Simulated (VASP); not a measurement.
Here is a VASP 6.6.1 calculation.

INCAR

```
SYSTEM = S
  PREC = Accurate
  ENCUT = 500
  EDIFF = 1E-6
  ISMEAR = -1
  SIGMA = 0.02
  LREAL = .FALSE.
  LASPH = .TRUE.
  NELM = 120
  ALGO = Normal
  ISIF = 2
  LWAVE = .FALSE.
  LCHARG = .FALSE.
  GGA = PS
  NBANDS = 20
  GGA_COMPAT = .FALSE.
```

KPOINTS

```
Automatic mesh
0
G
  5 5 8
  0 0 0
```

File POSCAR:

```
S
1.0
    4.7183114480      0.0000000000      0.0000000000
    0.0000000000      4.7183114480      0.0000000000
    0.0000000000      0.0000000000      2.3830109608
S
4
Direct
    0.8487069529      0.8487069529      0.5000000000
    0.1512930471      0.1512930471      0.5000000000
    0.3487069529      0.6512930471      0.0000000000
    0.6512930471      0.3487069529      0.0000000000
```

Potentials or basis: VASP PAW PBE potentials, release 64 (S).

Launch:

```console
$ cat potpaw_PBE.64/S/POTCAR > POTCAR
$ mpirun -np 1 vasp_std > vasp.out
```

**Question.** Predict the largest force.

**Answer.** 0.135 eV/Å.

**Question.** Estimate the pressure.

**Answer.** 29.6 GPa.

Forces on the atoms (eV/Å):
```
S    0.095  0.095  0.000
S   -0.095 -0.095  0.000
S    0.095 -0.095  0.000
S   -0.095  0.095  0.000
```

Caveat: the cell stands under pressure; the PAW data sets were made with another functional, which shifts forces and pressure a little.

Timing: the PBEsol single point behind this (4 atoms in its input) took 21 s (wall time) on one MPI rank of Intel Xeon 8481C. The host was shared, so the time is rough.
